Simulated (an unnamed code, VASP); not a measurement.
One calculation of LaTiCdO4, two programs

```
O Cd La Ti
1.0
     3.83853    0.00000    0.00000
     0.00000    3.83853    0.00000
     0.00000    0.00000   13.59905
O Cd La Ti
8 2 2 2
Cartesian
  0.0000 0.0000 3.2774
  1.9193 1.9193 3.2774
  1.9193 1.9193 10.3217
  0.0000 0.0000 10.3217
  0.0000 1.9193 1.0471
  1.9193 0.0000 12.5519
  0.0000 1.9193 5.4940
  1.9193 0.0000 8.1050
  0.0000 1.9193 7.8956
  1.9193 0.0000 5.7034
  0.0000 1.9193 12.1140
  1.9193 0.0000 1.4850
  0.0000 1.9193 3.7533
  1.9193 0.0000 9.8457
```

Alike in both runs: task single point; functional r2SCAN; k mesh 9 × 9 × 3; no spin polarisation.

|  | VASP | unnamed code |
| --- | --- | --- |
| version | VASP 6.6.1 | unnamed code |
| potentials or method | VASP PAW PBE potentials, release 64 (O, Cd, La, Ti_sv) | PAW plane waves |
| plane-wave cutoff (eV) | 660 | 500 |
| occupations | methfessel-paxton of order 1, width 0.1264 eV | cold, width 0.1264 eV |
| valence electrons in the cell | 118 | 134 |

```csv
,VASP,unnamed code,unnamed code less VASP
pressure (GPa),-5.4,-5.6,-0.17
rms of the force components (eV/Å),0.508,0.468,-0.0401
```

VASP's potentials were made for PBE, not for r2SCAN. VASP's potentials hold 118 valence electrons a cell and the unnamed code's 134, so a difference there can come from the potentials and not from the codes.

Spin-orbit coupling is off throughout.
